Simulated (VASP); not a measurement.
# Ag (Fd-3m) in VASP: notebook

Ag is run at these levels: PBE; tasks: electric field gradients.

Program: VASP 6.6.1. These are calculated values, not measurements. Logs are shortened: lines on timing, memory, paths and dates and some standing lists are left out, and cuts for length are marked.

## 1. The cell of the first run

It takes space group Fd-3m (No. 227, cubic). The conventional cell has a = 6.133 Å, b = 6.133 Å, c = 6.133 Å, α = 90.00°, β = 90.00°, γ = 90.00°. Ag (site symmetry -43m) has 4 Ag at 2.66 Å within 3.5 Å.

This isn't the form of Ag at room conditions, which is fcc.

## 2. Electric field gradients, PBE (28.83 Å³/atom)

The input, INCAR:

```
PREC = Accurate ; ENCUT = 520
EDIFF = 1E-8 ; ISMEAR = -1
SIGMA = 0.05 ; LREAL = F
LASPH = T ; NELM = 80
ALGO = Normal ; ISIF = 2
LWAVE = F ; LCHARG = F
GGA = PE ; LEFG = T
NBANDS = 18
```

The input, KPOINTS:

```
Automatic mesh
0
Gamma
  11 11 11
```

The input, POSCAR:

```
Ag
1.0
    0.0000000000      3.0663487248      3.0663487248
    3.0663487248      0.0000000000      3.0663487248
    3.0663487248      3.0663487248      0.0000000000
Ag
2
Direct
    0.0000000000      0.0000000000      0.0000000000
    0.2500000000      0.2500000000      0.2500000000
```

Potentials or basis: VASP PAW PBE potentials, release 64 (Ag).

Started as:

```sh
$ cat potpaw_PBE.64/Ag/POTCAR > POTCAR
$ mpirun -np 1 vasp_std > vasp.out
```

OUTCAR:

```text
PREC = Accurate
   ENCUT = 520
   EDIFF = 1E-8
   ISMEAR = -1
   LREAL = F
   LASPH = T
   NELM = 80
   ISIF = 2
   GGA = PE

 ion  position               nearest neighbor table
   1  0.000  0.000  0.000-   2 2.66   2 2.66   2 2.66   2 2.66
   2  0.250  0.250  0.250-   1 2.66   1 2.66   1 2.66   1 2.66

  LATTYP: Found a face centered cubic cell.
 ALAT       =     6.1326974496

  Lattice vectors:

 A1 = (   0.0000000000,   3.0663487248,   3.0663487248)
 A2 = (   3.0663487248,   0.0000000000,   3.0663487248)
 A3 = (   3.0663487248,   3.0663487248,   0.0000000000)

Analysis of symmetry for initial positions (statically):
=====================================================================
 Subroutine PRICEL returns:
 Original cell was already a primitive cell.

 Routine SETGRP: Setting up the symmetry group for a
 face centered cubic supercell.

 Subroutine GETGRP returns: Found 48 space group operations
 (whereof 24 operations were pure point group operations)
 out of a pool of 48 trial point group operations.

The static configuration has the point symmetry T_d .
 The point group associated with its full space group is O_h .

Analysis of symmetry for dynamics (positions and initial velocities):
=====================================================================
 Subroutine PRICEL returns:
 Original cell was already a primitive cell.

 Routine SETGRP: Setting up the symmetry group for a
 face centered cubic supercell.

 Subroutine GETGRP returns: Found 48 space group operations
 (whereof 24 operations were pure point group operations)
 out of a pool of 48 trial point group operations.

The dynamic configuration has the point symmetry T_d .
 The point group associated with its full space group is O_h .

 Subroutine INISYM returns: Found 48 space group operations
 (whereof 24 operations are pure point group operations),
 and found     1 'primitive' translations

----------------------------------------------------------------------------------------

                                     Primitive cell

  volume of cell :      57.6627

  direct lattice vectors                    reciprocal lattice vectors
     0.000000000  3.066348725  3.066348725    -0.163060384  0.163060384  0.163060384
     3.066348725  0.000000000  3.066348725     0.163060384 -0.163060384  0.163060384
     3.066348725  3.066348725  0.000000000     0.163060384  0.163060384 -0.163060384

  length of vectors
     4.336471954  4.336471954  4.336471954     0.282428869  0.282428869  0.282428869

  position of ions in fractional coordinates (direct lattice)
     0.000000000  0.000000000  0.000000000
     0.250000000  0.250000000  0.250000000

  ion indices of the primitive-cell ions
   primitive index   ion index
                 1           1
                 2           2

----------------------------------------------------------------------------------------

 KPOINTS: Automatic mesh

Automatic generation of k-mesh.
 Grid dimensions read from file:
 generate k-points for:   11   11   11

 Generating k-lattice:

  Cartesian coordinates                     Fractional coordinates (reciprocal lattice)
    -0.014823671  0.014823671  0.014823671     0.090909091  0.000000000  0.000000000
     0.014823671 -0.014823671  0.014823671     0.000000000  0.090909091  0.000000000
     0.014823671  0.014823671 -0.014823671     0.000000000  0.000000000  0.090909091

  Length of vectors
     0.025675352  0.025675352  0.025675352

  Shift w.r.t. Gamma in fractional coordinates (k-lattice)
     0.000000000  0.000000000  0.000000000

 Subroutine IBZKPT returns following result:
 ===========================================

 Found     56 irreducible k-points:

 Following reciprocal coordinates:
            Coordinates               Weight
  0.000000  0.000000  0.000000      1.000000
  0.090909  0.000000  0.000000      8.000000
  0.181818  0.000000  0.000000      8.000000
  0.272727  0.000000  0.000000      8.000000
  0.363636  0.000000  0.000000      8.000000
  0.454545  0.000000  0.000000      8.000000
[... 16 lines left out ...]
 -0.272727  0.181818  0.000000     24.000000
 -0.181818  0.181818  0.000000     12.000000
 [... further k-points ...]
   k-points           NKPTS =     56   k-points in BZ     NKDIM =     56   number of bands    NBANDS=     18
   number of dos      NEDOS =    301   number of ions     NIONS =      2
   total plane-waves  NPLWV =  32768
   dimension x,y,z NGX =    32 NGY =   32 NGZ =   32
   dimension x,y,z NGXF=    64 NGYF=   64 NGZF=   64
   ions per type =               2
   NGX,Y,Z   is equivalent  to a cutoff of  12.27, 12.27, 12.27 a.u.
   NGXF,Y,Z  is equivalent  to a cutoff of  24.54, 24.54, 24.54 a.u.
 SYSTEM =  unknown system
   PREC   = accura    normal or accurate (medium, high low for compatibility)
   ISTART =      0    job   : 0-new  1-cont  2-samecut
   ICHARG =      2    charge: 1-file 2-atom 10-const
   ISPIN  =      1    spin polarized calculation?
   LNONCOLLINEAR =      F non collinear calculations
   LSORBIT =      F    spin-orbit coupling
   LASPH  =      T    aspherical Exc in radial PAW
   ENCUT  =  520.0 eV  38.22 Ry    6.18 a.u.   8.06  8.06  8.06*2*pi/ulx,y,z
   NELM   =     80;   NELMIN=  2; NELMDL= -5     # of ELM steps
   EDIFF  = 0.1E-07   stopping-criterion for ELM
   LREAL  =      F    real-space projection
   EDIFFG = 0.1E-06   stopping-criterion for IOM
   NSW    =      0    number of steps for IOM
   IBRION =     -1    ionic relax: 0-MD 1-quasi-New 2-CG
   NFREE  =      0    steps in history (QN), initial steepest desc. (CG)
   ISIF   =      2    stress and relaxation
   ISYM   =      2    0-nonsym 1-usesym 2-fastsym
   POTIM  = 0.5000    time-step for ionic-motion
   TEBEG  =    0.0;   TEEND  =   0.0 temperature during run
   PSTRESS=    0.0 pullay stress
   NELECT =      22.0000    total number of electrons
   NUPDOWN=      -1.0000    fix difference up-down
   EMIN   =  10.00;   EMAX   =-10.00  energy-range for DOS
   EFERMI =   0.00;   METHOD = LEGACY
   ISMEAR =    -1;   SIGMA  =   0.05  broadening in eV -4-tet -1-fermi 0-gaus
   EFERMI_NEDOS =   21; number of points for ismear=-14 and -15
   IALGO  =     38    algorithm
   IMIX   =      4    mixing-type and parameters
     AMIX     =   0.40;   BMIX     =  1.00
     AMIX_MAG =   1.60;   BMIX_MAG =  1.00
  volume/ion in A,a.u.               =      28.83       194.56
  Fermi-wavevector in a.u.,A,eV,Ry     =   1.187365  2.243794 19.181973  1.409835
  Thomas-Fermi vector in A             =   2.323518
   LORBIT       =      0    0 simple, 1 ext, 2 COOP (PROOUT), +10 PAW based schemes
   GGA     = PE    functional components
   LHFCALC =     F    Hartree Fock is set to
   AEXX    =    0.0000 exact exchange contribution
   IVDW    =     0    specifies the selected vdW correction
   LEPSILON=     F    determine dielectric tensor
   LRPA    =     F    only Hartree local field effects (RPA)
 non-spin polarized calculation
  energy-cutoff  :      520.00
  volume of cell :       57.66
 maximum number of plane-waves:      1576
   NGX = 17   NGY = 17   NGZ = 17

 number of electron      22.0000010 magnetization

 Free energy of the ion-electron system (eV)
  ---------------------------------------------------
  ext. energy  EPLUGINS =         0.00000000
  ---------------------------------------------------
  free energy    TOTEN  =        -3.86859302 eV

  energy without entropy =       -3.86522043  energy(sigma->0) =       -3.86690673

 E-fermi :   2.9850     XC(G=0):  -9.0367

 val. band max:        2.8682731585   @ k =   0.4545   0.0000   0.0000
 cond. band min:       3.0927157345   @ k =  -0.2727   0.4545   0.1818
 fundamental gap:      0.2244425760
 Fermi energy:         2.9849914952

 k-point     1 :       0.0000    0.0000    0.0000
  band No.  band energies     occupation
      1      -1.8656      2.00000
      2      -1.6358      2.00000
      3      -1.6358      2.00000
      4      -1.6308      2.00000
      5      -1.6308      2.00000
      6      -1.6308      2.00000
[... 10 lines left out ...]
     17      12.3730      0.00000
     18      12.9251      0.00000
[... 463 lines left out ...]
 k-point    24 :      -0.1818    0.1818    0.0000
  band No.  band energies     occupation
      1      -1.8782      2.00000
      2      -1.7548      2.00000
      3      -1.6023      2.00000
      4      -1.4375      2.00000
      5      -1.1964      2.00000
      6      -1.1713      2.00000
[... 10 lines left out ...]
     17      13.6797      0.00000
     18      13.8390      0.00000

 [... further k-points ...]

------------------------ aborting loop because EDIFF is reached ----------------------------------------

  FORCE on cell =-STRESS in cart. coord.  units (eV):
  Direction    XX          YY          ZZ          XY          YZ          ZX
  --------------------------------------------------------------------------------------
  -------------------------------------------------------------------------------------
  Total        0.4799842      0.4799842      0.4799842      0.0000000      0.0000000      0.0000000
  in kB       13.3365312     13.3365312     13.3365312      0.0000000      0.0000000      0.0000000
  external PRESSURE =      13.3365312 kB  Pullay stress =       0.0000000 kB

 VOLUME and BASIS-vectors are now :
 -----------------------------------------------------------------------------
  energy-cutoff  :      520.00
  volume of cell :       57.66
      direct lattice vectors                 reciprocal lattice vectors
     0.000000000  3.066348725  3.066348725    -0.163060384  0.163060384  0.163060384
     3.066348725  0.000000000  3.066348725     0.163060384 -0.163060384  0.163060384
     3.066348725  3.066348725  0.000000000     0.163060384  0.163060384 -0.163060384

 POSITION                                       TOTAL-FORCE (eV/Angst)
 -----------------------------------------------------------------------------------
      0.00000      0.00000      0.00000         0.000000     -0.000000      0.000000
      1.53317      1.53317      1.53317        -0.000000      0.000000     -0.000000
 -----------------------------------------------------------------------------------
    total drift:                               -0.000000      0.000000      0.000000

  FREE ENERGIE OF THE ION-ELECTRON SYSTEM (eV)
  ---------------------------------------------------
  free  energy   TOTEN  =        -3.8685930191 eV

  energy  without entropy=       -3.8652204341  energy(sigma->0) =       -3.86690673

 Electric field gradients (V/A^2)
---------------------------------------------------------------------
 ion       V_xx      V_yy      V_zz      V_xy      V_xz      V_yz
---------------------------------------------------------------------
   1       0.000     0.000     0.000     0.002     0.002     0.002
   2       0.000     0.000     0.000     0.002     0.002     0.002
---------------------------------------------------------------------

 Electric field gradients after diagonalization (V/A^2)
 (convention: |V_zz| > |V_xx| > |V_yy|)
----------------------------------------------------------------------
 ion       V_xx      V_yy      V_zz     asymmetry (V_yy - V_xx)/ V_zz
----------------------------------------------------------------------
   1      -0.002    -0.002     0.003       0.000
   2      -0.002    -0.002     0.003       0.000
----------------------------------------------------------------------

           NMR quadrupolar parameters

 Cq : quadrupolar parameter    Cq=e*Q*V_zz/h
 eta: asymmetry parameters     (V_yy - V_xx)/ V_zz
 Q  : nuclear electric quadrupole moment in mb (millibarn)
----------------------------------------------------------------------
 ion       Cq(MHz)       eta       Q (mb)
----------------------------------------------------------------------
   1       0.000       0.000       1.000
   2       0.000       0.000       1.000
----------------------------------------------------------------------
```

Run time: 44 s. Hardware: 1 thread of Intel Xeon 8259CL, shared host; peak memory 0.2 GiB.

Results:

```yaml
Free_energy: -3.8686 eV
Pressure: 1.3 GPa
Band_gap_on_the_k_mesh: zero (bands 11 and 12 overlap by 0.64 eV)
Largest_electric_field_gradient_by_atom: zero within the noise of the run
```

Levels at points of the mesh, in eV from the Fermi level:
```
           k point  band 8  band 9  band 10  band 11  band 12  band 13  band 14  band 15
(0.00, 0.00, 0.00)   -3.29   -3.29    -2.69    -2.69     8.69     8.69     8.69     9.39
```

## 3. Electric field gradients, PBE (29.43 Å³/atom)

This run uses another cell than the first one, of 29.43 Å³/atom.

The input, INCAR:

```
SYSTEM = Ag
PREC = Accurate ; ENCUT = 520
EDIFF = 1E-8 ; ISMEAR = -1
SIGMA = 0.05 ; LREAL = .FALSE.
LASPH = .TRUE. ; NELM = 100
ALGO = Normal ; ISIF = 2
LWAVE = .FALSE. ; LCHARG = .FALSE.
GGA = PE ; LEFG = .TRUE.
NBANDS = 18
```

The input, KPOINTS:

```
Automatic mesh
0
G
  11 11 11
  0 0 0
```

The input, POSCAR:

```
Ag
1.0
    0.0000000000      3.0874966256      3.0874966256
    3.0874966256      0.0000000000      3.0874966256
    3.0874966256      3.0874966256      0.0000000000
Ag
2
Direct
    0.0000000000      0.0000000000      0.0000000000
    0.2500000000      0.2500000000      0.2500000000
```

Potentials or basis: VASP PAW PBE potentials, release 64 (Ag).

Started as:

```sh
$ cat potpaw_PBE.64/Ag/POTCAR > POTCAR
$ mpirun -np 1 vasp_std > vasp.out
```

OUTCAR:

```text
SYSTEM = Ag
   PREC = Accurate
   ENCUT = 520
   EDIFF = 1E-8
   ISMEAR = -1
   LREAL = .FALSE.
   LASPH = .TRUE.
   NELM = 100
   ISIF = 2
   GGA = PE

 ion  position               nearest neighbor table
   1  0.000  0.000  0.000-   2 2.67   2 2.67   2 2.67   2 2.67
   2  0.250  0.250  0.250-   1 2.67   1 2.67   1 2.67   1 2.67

  LATTYP: Found a face centered cubic cell.
 ALAT       =     6.1749932512

  Lattice vectors:

 A1 = (   0.0000000000,   3.0874966256,   3.0874966256)
 A2 = (   3.0874966256,   0.0000000000,   3.0874966256)
[... 717 lines left out ...]
  ---------------------------------------------------
  free  energy   TOTEN  =        -3.8761222072 eV

  energy  without entropy=       -3.8725239875  energy(sigma->0) =       -3.87432310

 Electric field gradients (V/A^2)
---------------------------------------------------------------------
 ion       V_xx      V_yy      V_zz      V_xy      V_xz      V_yz
---------------------------------------------------------------------
   1       0.000    -0.000    -0.000     0.001     0.001     0.001
   2      -0.000    -0.000    -0.000     0.001     0.001     0.001
---------------------------------------------------------------------

 Electric field gradients after diagonalization (V/A^2)
 (convention: |V_zz| > |V_xx| > |V_yy|)
----------------------------------------------------------------------
 ion       V_xx      V_yy      V_zz     asymmetry (V_yy - V_xx)/ V_zz
----------------------------------------------------------------------
   1      -0.001    -0.001     0.003       0.000
   2      -0.001    -0.001     0.003       0.000
----------------------------------------------------------------------

           NMR quadrupolar parameters

 Cq : quadrupolar parameter    Cq=e*Q*V_zz/h
 eta: asymmetry parameters     (V_yy - V_xx)/ V_zz
 Q  : nuclear electric quadrupole moment in mb (millibarn)
----------------------------------------------------------------------
 ion       Cq(MHz)       eta       Q (mb)
----------------------------------------------------------------------
   1       0.000       0.000       1.000
   2       0.000       0.000       1.000
----------------------------------------------------------------------
```

OSZICAR:

```text
N       E                     dE             d eps       ncg     rms          rms(c)
DAV:   1     0.119860138088E+03    0.11986E+03   -0.10647E+04  2032   0.110E+03
DAV:   2    -0.214818261031E+01   -0.12201E+03   -0.11500E+03  2072   0.239E+02
DAV:   3    -0.406979252366E+01   -0.19216E+01   -0.19159E+01  2386   0.344E+01
DAV:   4    -0.407940563091E+01   -0.96131E-02   -0.96122E-02  2222   0.232E+00
DAV:   5    -0.407955643723E+01   -0.15081E-03   -0.15081E-03  2282   0.309E-01    0.430E+00
DAV:   6    -0.388265735909E+01    0.19690E+00   -0.69439E-01  2216   0.762E+00    0.316E+00
DAV:   7    -0.387814582026E+01    0.45115E-02   -0.60125E-03  2126   0.605E-01    0.180E+00
DAV:   8    -0.387609313452E+01    0.20527E-02   -0.92316E-04  2178   0.233E-01    0.242E-02
DAV:   9    -0.387611572875E+01   -0.22594E-04   -0.19715E-05  2384   0.321E-02    0.106E-02
DAV:  10    -0.387612228832E+01   -0.65596E-05   -0.49439E-06  2246   0.167E-02    0.709E-04
DAV:  11    -0.387612226103E+01    0.27285E-07   -0.38890E-08  2372   0.135E-03    0.376E-04
DAV:  12    -0.387612220811E+01    0.52919E-07   -0.12593E-08  1892   0.689E-04    0.639E-05
DAV:  13    -0.387612220722E+01    0.89403E-09   -0.39427E-10  1122   0.158E-04
   1 F= -.38761222E+01 E0= -.38743231E+01  d E =-.359822E-02
```

stdout:

```text
POSCAR found type information on POSCAR Ag
 POSCAR found :  1 types and       2 ions
 scaLAPACK will be used
 LDA part: xc-table for (Slater+PW92), standard interpolation
 POSCAR, INCAR and KPOINTS ok, starting setup
 FFT: planning ... GRIDC
 FFT: planning ... GRID_SOFT
 FFT: planning ... GRID
 WAVECAR not read
 entering main loop
ion   1

ion   2
```

It took 44 s on 1 thread of Intel Xeon 8259CL, shared host; peak memory 0.2 GiB.

What came out:

```yaml
Free_energy: -3.8761 eV
Pressure: 0.6 GPa
Band_gap_on_the_k_mesh: zero (bands 11 and 12 overlap by 0.59 eV)
Largest_electric_field_gradient_by_atom: zero within the noise of the run
```

(Continued in part 2 of 3.)
